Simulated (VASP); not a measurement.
Write the native input for VASP 6.6.1 that does the following.

* Task: single point
* Functional: PBE
* Dispersion: D3(BJ)
* Potentials or basis: VASP PAW PBE potentials, release 64 (Ga_d, Sb)
* Cutoff: 400 eV
* k mesh: 6 × 6 × 1
* Occupations: gaussian, width 0.05 eV
* Spin: no spin polarisation
* Dipole correction: yes
* Further INCAR settings: ALGO = Normal; EDIFF = 1e-06; NBANDS = 26; NELMDL = -8

The structure of GaSb lies in POSCAR:

```
GaSb
1.0
    4.3491655765      0.0000000000      0.0000000000
   -2.1745827882      3.7664878745      0.0000000000
    0.0000000000      0.0000000000     18.9102903910
Ga Sb
2 2
Direct
    0.3333333333      0.6666666667      0.2752546411
    0.2222222222      1.1111111111      0.5240686518
    0.6666666667      0.3333333333      0.2379656741
    0.5555555556      0.7777777778      0.4867796848
```

This cell differs from its parent crystal: layers slid over each other.

These files were run (other wordings do the same):

INCAR

```
SYSTEM = GaSb
ALGO = Normal
DIPOL = 0.5 0.5 0.381
EDIFF = 1E-6
ENCUT = 400
GGA = PE
GGA_COMPAT = .FALSE.
IDIPOL = 3
ISIF = 2
ISMEAR = 0
IVDW = 12
LASPH = .TRUE.
LCHARG = .FALSE.
LDIPOL = .TRUE.
LREAL = .FALSE.
LWAVE = .FALSE.
NBANDS = 26
NELM = 120
NELMDL = -8
PREC = Accurate
SIGMA = 0.05
```

KPOINTS

```
k-points
0
G
  6 6 1
  0 0 0
```

Potentials or basis: VASP PAW PBE potentials, release 64 (Ga_d, Sb).

The run is started by

```bash
$ cat potpaw_PBE.64/Ga_d/POTCAR potpaw_PBE.64/Sb/POTCAR > POTCAR
$ mpirun -np 1 vasp_std > vasp.out
```

Results of the run:

* Largest force: 0.222 eV/Å
* Band gap on the k mesh: 0.29 eV
* Dispersion energy per atom: -0.185 eV

Caveat: the cell differs from its parent crystal (layers slid over each other); semilocal functionals underestimate gaps, and a narrow one can read as zero; spin-orbit coupling is left out, which moves the levels of the heavy elements.

Run time: 2.5 min on 1 thread of Intel(R) Xeon(R) Processor (Emerald Rapids), with other jobs on the host, peak memory 0.32 GiB.
